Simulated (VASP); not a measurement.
Here is a VASP 6.6.1 calculation.

Contents of POSCAR:

```
Ni
1.0
    0.0000000000      2.4026114833      2.4026114833
    2.4026114833      0.0000000000      2.4026114833
    2.4026114833      2.4026114833      0.0000000000
Ni
2
Direct
    0.1250000000      0.1250000000      0.1250000000
    0.8750000000      0.8750000000      0.8750000000
```

File INCAR.step1:

```
PREC = Accurate
ENCUT = 520
ISMEAR = -1
SIGMA = 0.1
LREAL = False
LASPH = True
NELM = 80
NBANDS = 17
GGA = PE
ALGO = Normal
EDIFF = 1E-4
LWAVE = True
LCHARG = False
```

INCAR.step2

```
PREC = Accurate
ENCUT = 520
EDIFF = 1E-7
ISMEAR = -1
SIGMA = 0.1
LREAL = False
LASPH = True
NELM = 80
ALGO = Normal
ISIF = 2
LWAVE = False
LCHARG = True
METAGGA = R2SCAN
LMIXTAU = True
LELF = True
LVHAR = True
NBANDS = 17
ISTART = 1
```

Contents of KPOINTS:

```
regular mesh
0
Gamma
  12 12 12
```

Potentials or basis: VASP PAW PBE potentials, release 64 (Ni).

Launch:

```sh
$ cat potpaw_PBE.64/Ni/POTCAR > POTCAR
$ cp INCAR.step1 INCAR
$ mpirun -np 1 vasp_std > vasp.out
$ cp INCAR.step2 INCAR
$ mpirun -np 1 vasp_std > vasp.out
```

What does it give for the band gap on the k mesh?

Zero (band 10 reaches 6.39 eV, above the bottom of band 11 at 6.01 eV).

Estimate the pressure.

17.8 GPa.

Caveat: the PAW data sets were made with another functional, which shifts forces and pressure a little; the run has no spin polarisation. Spin polarisation is off, so any magnetic state and its effect on volume and gap are missing.

Time and hardware: the r2SCAN single point behind this (2 atoms in its input) took 2.1 min on one MPI rank of Intel Xeon Platinum 8488C (Sapphire Rapids). The host was shared with other jobs, which can slow a run.
